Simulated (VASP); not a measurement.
## As: relaxation of cell and atoms with LDA

The system is As, a slab with vacuum.

```
As
1.0
     4.73086    0.00000    0.00000
     0.00000    3.69210    0.00000
     0.00000    0.00000   28.27037
As
4
Direct
  0.07076 0.00000 0.37846
  0.42924 0.50000 0.37846
  0.57076 0.50000 0.29362
  0.92924 0.00000 0.29362
```

```
Program                : VASP 6.6.1
Task                   : relaxation of cell and atoms
Functional             : LDA
Potentials or basis    : VASP PAW LDA potentials, release 64 (As)
Cutoff                 : 600 eV
k mesh                 : 6 × 6 × 1
Occupations            : fermi-dirac, width 0.02 eV
Spin                   : no spin polarisation
Dipole correction      : yes
Further INCAR settings : ALGO = Normal; EDIFF = 1e-06; IBRION = 2; EDIFFG = -0.005; NSW = 80; ISIF = 3
```

The relaxed cell is a = 4.276 Å, b = 3.720 Å, c = 28.270 Å, α = 90.00°, β = 90.00°, γ = 90.00° and the space group after relaxing (to 0.1 Å) is Pmna (No. 53). The energy gained by relaxing is 28.0 meV/atom and the ionic steps are 16.

Step by step:
```
step  energy change (eV)  largest force (eV/Å)  pressure (GPa)  volume (Å³)
   1              0.0000                0.2930           -0.67       493.79
   2             -0.0334                0.5622            0.48       457.63
   3             -0.0583                0.2390           -0.02       471.34
   4             -0.0685                0.1600           -0.01       468.20
   5             -0.0779                0.0288            0.02       460.90
   6             -0.0860                0.0362            0.01       459.03
   7             -0.1034                0.0785            0.00       453.20
   8             -0.0976                0.1776            0.08       440.43
   9             -0.1091                0.0884            0.03       449.03
  10             -0.1095                0.1010            0.04       447.61
  11             -0.1113                0.0628           -0.02       450.08
  12             -0.1114                0.0428           -0.01       449.53
  13             -0.1115                0.0489            0.02       449.45
  14             -0.1118                0.0058            0.01       449.49
  15             -0.1118                0.0024           -0.01       449.81
  16             -0.1118                0.0015            0.00       449.66
```

Final structure:
```
As
1.0
     4.27618    0.00000    0.00000
     0.00000    3.71972    0.00000
     0.00000    0.00000   28.26956
As
4
Cartesian
  0.2374 0.0000 10.6998
  1.9007 1.8599 10.6998
  2.3755 1.8599 8.2997
  4.0388 0.0000 8.2997
```

Levels at points of the mesh, in eV from the Fermi level:
```csv
k point,band 7,band 8,band 9,band 10,band 11,band 12,band 13,band 14
"(0.00, 0.00, 0.00)",-3.73,-2.27,-1.94,-0.28,0.11,1.59,2.36,3.23
"(0.50, 0.00, 0.00)",-2.33,-2.33,-1.02,-1.02,1.18,1.18,1.89,1.89
"(0.00, 0.50, 0.00)",-2.45,-2.45,-2.21,-2.21,0.92,0.92,1.04,1.04
"(0.50, 0.50, 0.00)",-4.61,-4.61,-2.17,-2.17,2.31,2.31,4.83,4.83
```

Wall time 16 min on 1 thread of Intel(R) Xeon(R) 6975P-C (Granite Rapids), with other jobs on the host, peak memory 0.54 GiB.
